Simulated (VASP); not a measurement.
# PbF2 (I4/mmm) in VASP: notebook

Runs on PbF2. Level: LDA. Tasks: electric field gradients.

All numbers are computed with VASP 6.6.1; they aren't measurements. Logs are shortened: lines on timing, memory, paths and dates and some standing lists are left out, and cuts for length are marked.

## Step 1: The cell of the first run

The structure is tetragonal, space group I4/mmm (No. 139). The conventional cell has a = 4.200 Å, b = 4.200 Å, c = 5.999 Å, α = 90.00°, β = 90.00°, γ = 90.00°. Within 3.4 Å of Pb (site symmetry 4/mmm) lie 8 F at 2.58 Å. Within 3.4 Å of F (site symmetry -4m2) lie 4 Pb at 2.58 Å and 6 F at 2.97 to 3.00 Å.

## Step 2: Electric field gradients, LDA (zz strain of +1 %)

File INCAR:

```
ALGO = Normal ; EDIFF = 1E-8
ENCUT = 520 ; GGA_COMPAT = False
ISIF = 2 ; ISMEAR = -1
LASPH = True ; LCHARG = False
LEFG = True ; LREAL = False
LWAVE = False ; NBANDS = 21
NELM = 120 ; PREC = Accurate
SIGMA = 0.03
```

File KPOINTS:

```
k-points
0
Gamma
  7 7 7
```

File POSCAR:

```
PbF2
1.0
    0.0000000000      2.9698500000      2.9995485000
    2.9698500000      0.0000000000      2.9995485000
    2.9698500000      2.9698500000      0.0000000000
Pb F
1 2
Direct
    0.0000000000      0.0000000000      0.0000000000
    0.2500000000      0.2500000000      0.2500000000
    0.7500000000      0.7500000000      0.7500000000
```

Potentials or basis: VASP PAW LDA potentials, release 64 (Pb_d, F).

Command:

```sh
cat potpaw_LDA.64/Pb_d/POTCAR potpaw_LDA.64/F/POTCAR > POTCAR
mpirun -np 1 vasp_std > vasp.out
```

OUTCAR:

```text
EDIFF = 1E-8
   ENCUT = 520
   ISIF = 2
   ISMEAR = -1
   LASPH = True
   LREAL = False
   NELM = 120
   PREC = Accurate

 ion  position               nearest neighbor table
   1  0.000  0.000  0.000-   3 2.58   2 2.58   3 2.58   2 2.58   3 2.58   3 2.58   2 2.58   2 2.58

   2  0.250  0.250  0.250-   1 2.58   1 2.58   1 2.58   1 2.58
   3  0.750  0.750  0.750-   1 2.58   1 2.58   1 2.58   1 2.58

  LATTYP: Found a body centered tetragonal cell.
 ALAT       =     4.2000021482
 C/A-ratio  =     1.4283556980

  Lattice vectors:

 A1 = (  -2.9698500000,   0.0000000000,   2.9995485000)
 A2 = (   2.9698500000,   0.0000000000,   2.9995485000)
 A3 = (   0.0000000000,   2.9698500000,  -2.9995485000)

Analysis of symmetry for initial positions (statically):
=====================================================================
 Subroutine PRICEL returns:
 Original cell was already a primitive cell.

 Routine SETGRP: Setting up the symmetry group for a
 body centered tetragonal supercell.

 Subroutine GETGRP returns: Found 16 space group operations
 (whereof 16 operations were pure point group operations)
 out of a pool of 16 trial point group operations.

The static configuration has the point symmetry D_4h.

Analysis of symmetry for dynamics (positions and initial velocities):
=====================================================================
 Subroutine PRICEL returns:
 Original cell was already a primitive cell.

 Routine SETGRP: Setting up the symmetry group for a
 body centered tetragonal supercell.

 Subroutine GETGRP returns: Found 16 space group operations
 (whereof 16 operations were pure point group operations)
 out of a pool of 16 trial point group operations.

The dynamic configuration has the point symmetry D_4h.

 Subroutine INISYM returns: Found 16 space group operations
 (whereof 16 operations are pure point group operations),
 and found     1 'primitive' translations

----------------------------------------------------------------------------------------

                                     Primitive cell

  volume of cell :      52.9121

  direct lattice vectors                    reciprocal lattice vectors
     0.000000000  2.969850000  2.999548500    -0.168358671  0.168358671  0.166691754
     2.969850000  0.000000000  2.999548500     0.168358671 -0.168358671  0.166691754
     2.969850000  2.969850000  0.000000000     0.168358671  0.168358671 -0.166691754

  length of vectors
     4.221054397  4.221054397  4.200002148     0.290646564  0.290646564  0.290646564

  position of ions in fractional coordinates (direct lattice)
     0.000000000  0.000000000  0.000000000
     0.250000000  0.250000000  0.250000000
     0.750000000  0.750000000  0.750000000

  ion indices of the primitive-cell ions
   primitive index   ion index
                 1           1
                 2           2
                 3           3

----------------------------------------------------------------------------------------

 KPOINTS: k-points

Automatic generation of k-mesh.
 Grid dimensions read from file:
 generate k-points for:    7    7    7

 Generating k-lattice:

  Cartesian coordinates                     Fractional coordinates (reciprocal lattice)
    -0.024051239  0.024051239  0.023813108     0.142857143 -0.000000000  0.000000000
     0.024051239 -0.024051239  0.023813108    -0.000000000  0.142857143  0.000000000
     0.024051239  0.024051239 -0.023813108     0.000000000  0.000000000  0.142857143

  Length of vectors
     0.041520938  0.041520938  0.041520938

  Shift w.r.t. Gamma in fractional coordinates (k-lattice)
     0.000000000  0.000000000  0.000000000

 Subroutine IBZKPT returns following result:
 ===========================================

 Found     40 irreducible k-points:

 Following reciprocal coordinates:
            Coordinates               Weight
  0.000000  0.000000  0.000000      1.000000
  0.142857  0.000000  0.000000      8.000000
  0.285714  0.000000  0.000000      8.000000
  0.428571  0.000000  0.000000      8.000000
  0.142857  0.142857  0.000000      2.000000
  0.285714  0.142857  0.000000      8.000000
[... 16 lines left out ...]
  0.428571  0.285714  0.142857      8.000000
 -0.428571  0.285714  0.142857     16.000000
 [... further k-points ...]
   k-points           NKPTS =     40   k-points in BZ     NKDIM =     40   number of bands    NBANDS=     21
   number of dos      NEDOS =    301   number of ions     NIONS =      3
   total plane-waves  NPLWV =  32768
   dimension x,y,z NGX =    32 NGY =   32 NGZ =   32
   dimension x,y,z NGXF=    64 NGYF=   64 NGZF=   64
   ions per type =               1   2
   NGX,Y,Z   is equivalent  to a cutoff of  12.60, 12.60, 12.67 a.u.
   NGXF,Y,Z  is equivalent  to a cutoff of  25.21, 25.21, 25.33 a.u.
 SYSTEM =  unknown system
   PREC   = accura    normal or accurate (medium, high low for compatibility)
   ISTART =      0    job   : 0-new  1-cont  2-samecut
   ICHARG =      2    charge: 1-file 2-atom 10-const
   ISPIN  =      1    spin polarized calculation?
   LNONCOLLINEAR =      F non collinear calculations
   LSORBIT =      F    spin-orbit coupling
   LASPH  =      T    aspherical Exc in radial PAW
   ENCUT  =  520.0 eV  38.22 Ry    6.18 a.u.   7.85  7.85  7.81*2*pi/ulx,y,z
   NELM   =    120;   NELMIN=  2; NELMDL= -5     # of ELM steps
   EDIFF  = 0.1E-07   stopping-criterion for ELM
   LREAL  =      F    real-space projection
   EDIFFG = 0.1E-06   stopping-criterion for IOM
   NSW    =      0    number of steps for IOM
   IBRION =     -1    ionic relax: 0-MD 1-quasi-New 2-CG
   NFREE  =      0    steps in history (QN), initial steepest desc. (CG)
   ISIF   =      2    stress and relaxation
   ISYM   =      2    0-nonsym 1-usesym 2-fastsym
   POTIM  = 0.5000    time-step for ionic-motion
   TEBEG  =    0.0;   TEEND  =   0.0 temperature during run
   PSTRESS=    0.0 pullay stress
   NELECT =      28.0000    total number of electrons
   NUPDOWN=      -1.0000    fix difference up-down
   EMIN   =  10.00;   EMAX   =-10.00  energy-range for DOS
   EFERMI =   0.00;   METHOD = LEGACY
   ISMEAR =    -1;   SIGMA  =   0.03  broadening in eV -4-tet -1-fermi 0-gaus
   EFERMI_NEDOS =   21; number of points for ismear=-14 and -15
   IALGO  =     38    algorithm
   IMIX   =      4    mixing-type and parameters
     AMIX     =   0.40;   BMIX     =  1.00
     AMIX_MAG =   1.60;   BMIX_MAG =  1.00
  volume/ion in A,a.u.               =      17.64       119.02
  Fermi-wavevector in a.u.,A,eV,Ry     =   1.324166  2.502312 23.856679  1.753416
  Thomas-Fermi vector in A             =   2.453721
   LORBIT       =      0    0 simple, 1 ext, 2 COOP (PROOUT), +10 PAW based schemes
   GGA     = CA    functional components
   LHFCALC =     F    Hartree Fock is set to
   AEXX    =    0.0000 exact exchange contribution
   IVDW    =     0    specifies the selected vdW correction
   LEPSILON=     F    determine dielectric tensor
   LRPA    =     F    only Hartree local field effects (RPA)
 non-spin polarized calculation
  energy-cutoff  :      520.00
  volume of cell :       52.91
 maximum number of plane-waves:      1435
   NGX = 15   NGY = 15   NGZ = 15

 number of electron      28.0000018 magnetization

 Free energy of the ion-electron system (eV)
  ---------------------------------------------------
  ext. energy  EPLUGINS =         0.00000000
  ---------------------------------------------------
  free energy    TOTEN  =       -15.88967763 eV

  energy without entropy =      -15.88967763  energy(sigma->0) =      -15.88967763

 E-fermi :   2.0020     XC(G=0):  -9.9846

 val. band max:        1.3112014815   @ k =  -0.2857   0.4286   0.1429
 cond. band min:       5.5452742933   @ k =   0.4286   0.0000   0.4286
 fundamental gap:      4.2340728118
 Fermi energy:         2.0020269924

 k-point     1 :       0.0000    0.0000    0.0000
  band No.  band energies     occupation
      1     -19.2681      2.00000
      2     -18.6253      2.00000
      3     -13.0158      2.00000
      4     -13.0091      2.00000
      5     -13.0091      2.00000
      6     -12.9474      2.00000
[... 13 lines left out ...]
     20      16.2013      0.00000
     21      18.2934      0.00000

 k-point     2 :       0.1429    0.0000    0.0000
  band No.  band energies     occupation
      1     -19.2276      2.00000
      2     -18.6626      2.00000
      3     -13.0059      2.00000
      4     -13.0014      2.00000
      5     -12.9693      2.00000
      6     -12.9474      2.00000
[... 13 lines left out ...]
     20      15.6664      0.00000
     21      17.6599      0.00000

 k-point     3 :       0.2857    0.0000    0.0000
  band No.  band energies     occupation
      1     -19.1257      2.00000
      2     -18.7540      2.00000
      3     -12.9945      2.00000
      4     -12.9911      2.00000
      5     -12.9400      2.00000
      6     -12.9367      2.00000
[... 13 lines left out ...]
     20      15.0441      0.00000
     21      16.2743      0.00000

 k-point     4 :       0.4286    0.0000    0.0000
  band No.  band energies     occupation
      1     -19.0069      2.00000
      2     -18.8616      2.00000
      3     -12.9926      2.00000
      4     -12.9904      2.00000
      5     -12.9265      2.00000
      6     -12.9234      2.00000
[... 13 lines left out ...]
     20      14.7626      0.00000
     21      15.3359      0.00000

 k-point     5 :       0.1429    0.1429    0.0000
  band No.  band energies     occupation
      1     -19.2166      2.00000
      2     -18.6716      2.00000
      3     -12.9935      2.00000
      4     -12.9935      2.00000
      5     -12.9692      2.00000
      6     -12.9503      2.00000
[... 13 lines left out ...]
     20      16.3855      0.00000
     21      17.5846      0.00000
[... 382 lines left out ...]
     20      15.7105      0.00000
     21      17.3111      0.00000

 k-point    22 :      -0.1429   -0.0000    0.1429
  band No.  band energies     occupation
      1     -19.1686      2.00000
      2     -18.7148      2.00000
      3     -12.9947      2.00000
      4     -12.9836      2.00000
      5     -12.9497      2.00000
      6     -12.9377      2.00000
[... 13 lines left out ...]
     20      15.4531      0.00000
     21      17.8905      0.00000

 k-point    23 :       0.4286    0.2857    0.1429
  band No.  band energies     occupation
      1     -19.0641      2.00000
      2     -18.8033      2.00000
      3     -12.9664      2.00000
      4     -12.9631      2.00000
      5     -12.9494      2.00000
      6     -12.9183      2.00000
[... 13 lines left out ...]
     20      16.7799      0.00000
     21      16.9046      0.00000

 k-point    24 :      -0.4286    0.2857    0.1429
  band No.  band energies     occupation
      1     -18.9773      2.00000
      2     -18.8793      2.00000
      3     -12.9652      2.00000
      4     -12.9583      2.00000
      5     -12.9326      2.00000
      6     -12.8940      2.00000
[... 13 lines left out ...]
     20      17.1881      0.00000
     21      17.4889      0.00000

 [... further k-points ...]

------------------------ aborting loop because EDIFF is reached ----------------------------------------

  FORCE on cell =-STRESS in cart. coord.  units (eV):
  Direction    XX          YY          ZZ          XY          YZ          ZX
  --------------------------------------------------------------------------------------
  -------------------------------------------------------------------------------------
  Total       -1.7734644     -1.7734644     -1.9593964      0.0000000     -0.0000000      0.0000000
  in kB      -53.7004781    -53.7004781    -59.3304940      0.0000000     -0.0000000      0.0000000
  external PRESSURE =     -55.5771500 kB  Pullay stress =       0.0000000 kB

 VOLUME and BASIS-vectors are now :
 -----------------------------------------------------------------------------
  energy-cutoff  :      520.00
  volume of cell :       52.91
      direct lattice vectors                 reciprocal lattice vectors
     0.000000000  2.969850000  2.999548500    -0.168358671  0.168358671  0.166691754
     2.969850000  0.000000000  2.999548500     0.168358671 -0.168358671  0.166691754
     2.969850000  2.969850000  0.000000000     0.168358671  0.168358671 -0.166691754

 POSITION                                       TOTAL-FORCE (eV/Angst)
 -----------------------------------------------------------------------------------
      0.00000      0.00000      0.00000        -0.000000     -0.000000     -0.000000
      1.48493      1.48493      1.49977        -0.000000     -0.000000     -0.000000
      4.45477      4.45477      4.49932         0.000000      0.000000      0.000000
 -----------------------------------------------------------------------------------
    total drift:                                0.000000     -0.000000      0.000000

  FREE ENERGIE OF THE ION-ELECTRON SYSTEM (eV)
  ---------------------------------------------------
  free  energy   TOTEN  =       -15.8896776350 eV

  energy  without entropy=      -15.8896776350  energy(sigma->0) =      -15.88967763

 Electric field gradients (V/A^2)
---------------------------------------------------------------------
 ion       V_xx      V_yy      V_zz      V_xy      V_xz      V_yz
---------------------------------------------------------------------
   1       1.827     1.827    -3.654    -0.001    -0.001    -0.001
   2      -1.039    -1.039     2.077     0.003     0.003     0.003
   3      -1.039    -1.039     2.077     0.003     0.003     0.003
---------------------------------------------------------------------

 Electric field gradients after diagonalization (V/A^2)
 (convention: |V_zz| > |V_xx| > |V_yy|)
----------------------------------------------------------------------
 ion       V_xx      V_yy      V_zz     asymmetry (V_yy - V_xx)/ V_zz
----------------------------------------------------------------------
   1       1.828     1.826    -3.654       0.001
   2      -1.042    -1.036     2.077       0.003
   3      -1.042    -1.036     2.077       0.003
----------------------------------------------------------------------

           NMR quadrupolar parameters

 Cq : quadrupolar parameter    Cq=e*Q*V_zz/h
 eta: asymmetry parameters     (V_yy - V_xx)/ V_zz
 Q  : nuclear electric quadrupole moment in mb (millibarn)
----------------------------------------------------------------------
 ion       Cq(MHz)       eta       Q (mb)
----------------------------------------------------------------------
   1      -0.009       0.001       1.000
   2       0.005       0.003       1.000
   3       0.005       0.003       1.000
----------------------------------------------------------------------
```

Wall time 23 s (1 thread of Intel Xeon (Emerald Rapids), shared host); peak memory 0.17 GiB.

What came out:

```
Free energy                             : -15.8897 eV
Pressure                                : -5.6 GPa
Band gap on the k mesh                  : 4.23 eV (least direct gap 4.47 eV)
Largest electric field gradient by atom : Pb -3.7; F +2.1 V/Å²
```

Electric field gradients, principal values (V/Å²):
| atom | least | middle | greatest (by size) |
| --- | --- | --- | --- |
| 1 Pb | 1.826 | 1.828 | -3.654 |
| 2 F | -1.036 | -1.042 | 2.077 |
| 3 F | -1.036 | -1.042 | 2.077 |

Caveat: the cell differs from its parent crystal (zz strain of +1 %); the cell stands under tension; without QUAD_EFG the Cq values of the log hold for a quadrupole moment of 1 mb, not for the nuclei; spin-orbit coupling is left out, which moves the levels of the heavy elements.

(Continued in part 2 of 2.)
